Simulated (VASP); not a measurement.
# Pb (I4/mmm) in VASP: single point with r2SCAN

Aim: the single point of Pb with r2SCAN.

Program: VASP 6.6.1. These are calculated values, not measurements. Logs are shortened: lines on timing, memory, paths and dates and some standing lists are left out, and cuts for length are marked.

## (1) The cell of the first run

The structure is tetragonal, space group I4/mmm (No. 139). The conventional cell has a = 4.223 Å, b = 4.223 Å, c = 3.505 Å, α = 90.00°, β = 90.00°, γ = 90.00°. Within 4.6 Å of Pb (site symmetry 4/mmm) lie 14 Pb at 3.46 to 4.22 Å.

## (2) Single point, r2SCAN

POSCAR

```
Pb
1.0
   -2.1115940401      2.1115940401      1.7525728811
    2.1115940401     -2.1115940401      1.7525728811
    2.1115940401      2.1115940401     -1.7525728811
Pb
1
Direct
    0.0000000000      0.0000000000      0.0000000000
```

INCAR.step1

```
SYSTEM = Pb
ALGO = Normal
EDIFF = 1E-4
ENCUT = 520
GGA = PE
ISMEAR = 0
LASPH = .True.
LCHARG = .False.
LREAL = .False.
LWAVE = .True.
NBANDS = 13
NELM = 60
PREC = Accurate
SIGMA = 0.1
```

INCAR.step2

```
SYSTEM = Pb
ALGO = Normal
EDIFF = 1E-7
ENCUT = 520
ISIF = 2
ISMEAR = 0
ISTART = 1
LASPH = .True.
LCHARG = .False.
LMIXTAU = .True.
LREAL = .False.
LWAVE = .False.
METAGGA = R2SCAN
NBANDS = 13
NELM = 60
PREC = Accurate
SIGMA = 0.1
```

KPOINTS

```
k-points
0
Gamma
  10 10 10
  0 0 0
```

Potentials or basis: VASP PAW PBE potentials, release 64 (Pb_d).

Launch:

```console
> cat potpaw_PBE.64/Pb_d/POTCAR > POTCAR
> cp INCAR.step1 INCAR
> mpirun -np 1 vasp_std > vasp.out
> cp INCAR.step2 INCAR
> mpirun -np 1 vasp_std > vasp.out
```

OUTCAR:

```text
SYSTEM = Pb
   EDIFF = 1E-7
   ENCUT = 520
   ISIF = 2
   ISMEAR = 0
   ISTART = 1
   LASPH = .True.
   LREAL = .False.
   METAGGA = R2SCAN
   NELM = 60
   PREC = Accurate

 ion  position               nearest neighbor table
   1  0.000  0.000  0.000-

  LATTYP: Found a body centered tetragonal cell.
 ALAT       =     4.2231880802
 C/A-ratio  =     0.8299762397

  Lattice vectors:

 A1 = (  -2.1115940401,   2.1115940401,   1.7525728811)
 A2 = (   2.1115940401,  -2.1115940401,   1.7525728811)
 A3 = (   2.1115940401,   2.1115940401,  -1.7525728811)

Analysis of symmetry for initial positions (statically):
=====================================================================
 Subroutine PRICEL returns:
 Original cell was already a primitive cell.

 Routine SETGRP: Setting up the symmetry group for a
 body centered tetragonal supercell.

 Subroutine GETGRP returns: Found 16 space group operations
 (whereof 16 operations were pure point group operations)
 out of a pool of 16 trial point group operations.

The static configuration has the point symmetry D_4h.

Analysis of symmetry for dynamics (positions and initial velocities):
=====================================================================
 Subroutine PRICEL returns:
 Original cell was already a primitive cell.

 Routine SETGRP: Setting up the symmetry group for a
 body centered tetragonal supercell.

 Subroutine GETGRP returns: Found 16 space group operations
 (whereof 16 operations were pure point group operations)
 out of a pool of 16 trial point group operations.

The dynamic configuration has the point symmetry D_4h.

 Subroutine INISYM returns: Found 16 space group operations
 (whereof 16 operations are pure point group operations),
 and found     1 'primitive' translations

----------------------------------------------------------------------------------------

                                     Primitive cell

  volume of cell :      31.2577

  direct lattice vectors                    reciprocal lattice vectors
    -2.111594040  2.111594040  1.752572881     0.000000000  0.236787939  0.285294840
     2.111594040 -2.111594040  1.752572881     0.236787939  0.000000000  0.285294840
     2.111594040  2.111594040 -1.752572881     0.236787939  0.236787939  0.000000000

  length of vectors
     3.462538156  3.462538156  3.462538156     0.370758242  0.370758242  0.334868714

  position of ions in fractional coordinates (direct lattice)
     0.000000000  0.000000000  0.000000000

  ion indices of the primitive-cell ions
   primitive index   ion index
                 1           1

----------------------------------------------------------------------------------------

 KPOINTS: k-points

Automatic generation of k-mesh.
 Grid dimensions read from file:
 generate k-points for:   10   10   10

 Generating k-lattice:

  Cartesian coordinates                     Fractional coordinates (reciprocal lattice)
     0.000000000  0.023678794  0.028529484     0.100000000 -0.000000000  0.000000000
     0.023678794  0.000000000  0.028529484    -0.000000000  0.100000000  0.000000000
     0.023678794  0.023678794  0.000000000     0.000000000  0.000000000  0.100000000

  Length of vectors
     0.037075824  0.037075824  0.033486871

  Shift w.r.t. Gamma in fractional coordinates (k-lattice)
     0.000000000  0.000000000  0.000000000

 Subroutine IBZKPT returns following result:
 ===========================================

 Found    102 irreducible k-points:

 Following reciprocal coordinates:
            Coordinates               Weight
  0.000000  0.000000  0.000000      1.000000
  0.100000 -0.000000  0.000000      8.000000
  0.200000 -0.000000  0.000000      8.000000
  0.300000 -0.000000  0.000000      8.000000
  0.400000 -0.000000  0.000000      8.000000
  0.500000  0.000000  0.000000      4.000000
[... 16 lines left out ...]
  0.300000  0.300000  0.000000      8.000000
  0.400000  0.300000  0.000000     16.000000
 [... further k-points ...]
   k-points           NKPTS =    102   k-points in BZ     NKDIM =    102   number of bands    NBANDS=     13
   number of dos      NEDOS =    301   number of ions     NIONS =      1
   total plane-waves  NPLWV =  21952
   dimension x,y,z NGX =    28 NGY =   28 NGZ =   28
   dimension x,y,z NGXF=    56 NGYF=   56 NGZF=   56
   ions per type =               1
   NGX,Y,Z   is equivalent  to a cutoff of  13.44, 13.44, 13.44 a.u.
   NGXF,Y,Z  is equivalent  to a cutoff of  26.89, 26.89, 26.89 a.u.
 SYSTEM =  Pb
   PREC   = accura    normal or accurate (medium, high low for compatibility)
   ISTART =      1    job   : 0-new  1-cont  2-samecut
   ICHARG =      0    charge: 1-file 2-atom 10-const
   ISPIN  =      1    spin polarized calculation?
   LNONCOLLINEAR =      F non collinear calculations
   LSORBIT =      F    spin-orbit coupling
   LASPH  =      T    aspherical Exc in radial PAW
   ENCUT  =  520.0 eV  38.22 Ry    6.18 a.u.   6.44  6.44  6.44*2*pi/ulx,y,z
   NELM   =     60;   NELMIN=  2; NELMDL=  0     # of ELM steps
   EDIFF  = 0.1E-06   stopping-criterion for ELM
   LREAL  =      F    real-space projection
   EDIFFG = 0.1E-05   stopping-criterion for IOM
   NSW    =      0    number of steps for IOM
   IBRION =     -1    ionic relax: 0-MD 1-quasi-New 2-CG
   NFREE  =      0    steps in history (QN), initial steepest desc. (CG)
   ISIF   =      2    stress and relaxation
   ISYM   =      2    0-nonsym 1-usesym 2-fastsym
   POTIM  = 0.5000    time-step for ionic-motion
   TEBEG  =    0.0;   TEEND  =   0.0 temperature during run
   PSTRESS=    0.0 pullay stress
   NELECT =      14.0000    total number of electrons
   NUPDOWN=      -1.0000    fix difference up-down
   EMIN   =  10.00;   EMAX   =-10.00  energy-range for DOS
   EFERMI =   0.00;   METHOD = LEGACY
   ISMEAR =     0;   SIGMA  =   0.10  broadening in eV -4-tet -1-fermi 0-gaus
   EFERMI_NEDOS =   21; number of points for ismear=-14 and -15
   IALGO  =     38    algorithm
   IMIX   =      4    mixing-type and parameters
     AMIX     =   0.40;   BMIX     =  1.00
     AMIX_MAG =   1.60;   BMIX_MAG =  1.00
  volume/ion in A,a.u.               =      31.26       210.94
  Fermi-wavevector in a.u.,A,eV,Ry     =   1.252560  2.366995 21.346269  1.568907
  Thomas-Fermi vector in A             =   2.386455
   LORBIT       =      0    0 simple, 1 ext, 2 COOP (PROOUT), +10 PAW based schemes
   METAGGA = R2SCAN    functional components
   LHFCALC =     F    Hartree Fock is set to
   AEXX    =    0.0000 exact exchange contribution
   IVDW    =     0    specifies the selected vdW correction
   LEPSILON=     F    determine dielectric tensor
   LRPA    =     F    only Hartree local field effects (RPA)
 non-spin polarized calculation
 Gauss-broadening in eV      SIGMA  =   0.10
  energy-cutoff  :      520.00
  volume of cell :       31.26
 maximum number of plane-waves:       860
 NGX is ok and might be reduce to    28
   NGX = 13   NGY = 13   NGZ = 13

 number of electron      13.9999998 magnetization

 Free energy of the ion-electron system (eV)
  ---------------------------------------------------
  ext. energy  EPLUGINS =         0.00000000
  ---------------------------------------------------
  free energy    TOTEN  =       -56.25432023 eV

  energy without entropy =      -56.25149187  energy(sigma->0) =      -56.25290605

 E-fermi :   6.8969     XC(G=0): -10.7479

 val. band max:        6.7981623443   @ k =   0.2000   0.2000   0.2000
 cond. band min:       6.8997634728   @ k =   0.4000   0.2000   0.0000
 fundamental gap:      0.1016011286
 Fermi energy:         6.8968616055

 k-point     1 :       0.0000    0.0000    0.0000
  band No.  band energies     occupation
      1     -10.9318      2.00000
      2     -10.7969      2.00000
      3     -10.7969      2.00000
      4     -10.7618      2.00000
      5     -10.5969      2.00000
      6      -5.2290      2.00000
      7      13.5516      0.00000
      8      13.5516      0.00000
      9      15.8139      0.00000
     10      17.9527      0.00000
     11      18.3833      0.00000
     12      18.9648      0.00000
     13      18.9648      0.00000

 k-point     2 :       0.1000   -0.0000    0.0000
  band No.  band energies     occupation
      1     -10.9163      2.00000
      2     -10.7971      2.00000
      3     -10.7898      2.00000
      4     -10.7436      2.00000
      5     -10.6064      2.00000
      6      -5.0031      2.00000
      7      12.7038      0.00000
      8      12.9869      0.00000
      9      14.4055      0.00000
     10      17.7727      0.00000
     11      18.0819      0.00000
     12      19.0891      0.00000
     13      19.2328      0.00000

 k-point     3 :       0.2000   -0.0000    0.0000
  band No.  band energies     occupation
      1     -10.9108      2.00000
      2     -10.8083      2.00000
      3     -10.7347      2.00000
      4     -10.6905      2.00000
      5     -10.6285      2.00000
      6      -4.3255      2.00000
      7      10.1352      0.00000
      8      11.8725      0.00000
      9      12.8564      0.00000
     10      16.3028      0.00000
     11      16.9305      0.00000
     12      19.6563      0.00000
     13      20.9761      0.00000
[... 305 lines left out ...]
 k-point    23 :       0.3000    0.3000    0.0000
  band No.  band energies     occupation
      1     -10.9149      2.00000
      2     -10.7658      2.00000
      3     -10.6659      2.00000
      4     -10.6534      2.00000
      5     -10.5534      2.00000
      6      -0.4893      2.00000
      7       4.1979      2.00000
      8       5.7609      2.00000
      9      10.7712      0.00000
     10      16.2002      0.00000
     11      17.5979      0.00000
     12      22.5297      0.00000
     13      22.6388      0.00000

 k-point    24 :       0.4000    0.3000    0.0000
  band No.  band energies     occupation
      1     -10.8887      2.00000
      2     -10.7461      2.00000
      3     -10.6986      2.00000
      4     -10.6371      2.00000
      5     -10.6044      2.00000
      6      -0.9729      2.00000
      7       4.4950      2.00000
      8       5.9180      2.00000
      9      11.3705      0.00000
     10      16.3437      0.00000
     11      18.4442      0.00000
     12      22.5527      0.00000
     13      23.0761      0.00000

 [... further k-points ...]

------------------------ aborting loop because EDIFF is reached ----------------------------------------

  FORCE on cell =-STRESS in cart. coord.  units (eV):
  Direction    XX          YY          ZZ          XY          YZ          ZX
  --------------------------------------------------------------------------------------
  -------------------------------------------------------------------------------------
  Total       -0.0098399     -0.0098399     -0.0181577      0.0000000     -0.0000000      0.0000000
  in kB       -0.5043649     -0.5043649     -0.9307112      0.0000000     -0.0000000      0.0000000
  external PRESSURE =      -0.6464804 kB  Pullay stress =       0.0000000 kB

 VOLUME and BASIS-vectors are now :
 -----------------------------------------------------------------------------
  energy-cutoff  :      520.00
  volume of cell :       31.26
      direct lattice vectors                 reciprocal lattice vectors
    -2.111594040  2.111594040  1.752572881     0.000000000  0.236787939  0.285294840
     2.111594040 -2.111594040  1.752572881     0.236787939  0.000000000  0.285294840
     2.111594040  2.111594040 -1.752572881     0.236787939  0.236787939  0.000000000

 POSITION                                       TOTAL-FORCE (eV/Angst)
 -----------------------------------------------------------------------------------
      0.00000      0.00000      0.00000         0.000000      0.000000      0.000000
 -----------------------------------------------------------------------------------
    total drift:                               -0.000000     -0.000000     -0.000000

  FREE ENERGIE OF THE ION-ELECTRON SYSTEM (eV)
  ---------------------------------------------------
  free  energy   TOTEN  =       -56.2543202259 eV

  energy  without entropy=      -56.2514918730  energy(sigma->0) =      -56.25290605
```

Wall time 2.2 min (1 thread of Intel Xeon 6975P-C (Granite Rapids), shared host); peak memory 0.19 GiB.

Results:

| Property | Result |
| --- | --- |
| Free energy | -56.2543 eV |
| Pressure | -0.1 GPa |
| Band gap on the k mesh | zero (bands 7 and 8 overlap by 8.31 eV) |

Caveat: the PAW data sets were made with another functional, which shifts forces and pressure a little; spin-orbit coupling is left out, which moves the levels of the heavy elements.

The gap in the log of VASP goes by the Fermi energy; the results here count the filled bands.